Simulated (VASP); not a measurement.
A run of VASP 6.6.1 is set up as follows.

INCAR

```
  ALGO = Normal
  EDIFF = 1E-6
  ENCUT = 600
  GGA = PE
  GGA_COMPAT = F
  ISIF = 2
  ISMEAR = 0
  LASPH = T
  LCHARG = F
  LMAXMIX = 6
  LREAL = F
  LWAVE = F
  NBANDS = 19
  NELM = 200
  PREC = Accurate
  SIGMA = 0.1
```

KPOINTS

```
k-points
0
Gamma
  10 10 10
```

The input POSCAR:

```
DyBe
1.0
    2.2835318246     -3.9588990031      0.0000000000
    2.2835318246      3.9588990031      0.0000000000
    0.0000000000      0.0000000000      3.9122021570
Dy Be
2 2
Direct
    0.1666058475      0.8333941525      0.7500000000
    0.8333941525      0.1666058475      0.2500000000
    0.4997959609      0.5002040391      0.7500000000
    0.5002040391      0.4997959609      0.2500000000
```

Potentials or basis: VASP PAW PBE potentials, release 64 (Dy_3, Be), 4f in core.

Launch:

```bash
$ cat potpaw_PBE.64/Dy_3/POTCAR potpaw_PBE.64/Be/POTCAR > POTCAR
$ mpirun -np 1 vasp_std > vasp.out
```

Estimate the pressure.

7.3 GPa.

Predict the band gap on the k mesh.

zero (bands 11 and 12 overlap by 1.84 eV).

Stress tensor (GPa, compression positive):
```
7.36 0.00 0.00
0.00 7.34 0.00
0.00 0.00 7.24
```

Caveat: the cell stands under pressure; spin-orbit coupling is left out, which moves the levels of the heavy elements; the 4f electrons are frozen in the core, so they carry no moment and show no levels. Spin polarisation is off, so any magnetic state and its effect on volume and gap are missing.

Timing: the PBE single point behind this (4 atoms in its input) took 2.2 min of wall time on one MPI rank of Intel Xeon 6975P-C (Granite Rapids). The host was shared, so the time is rough.
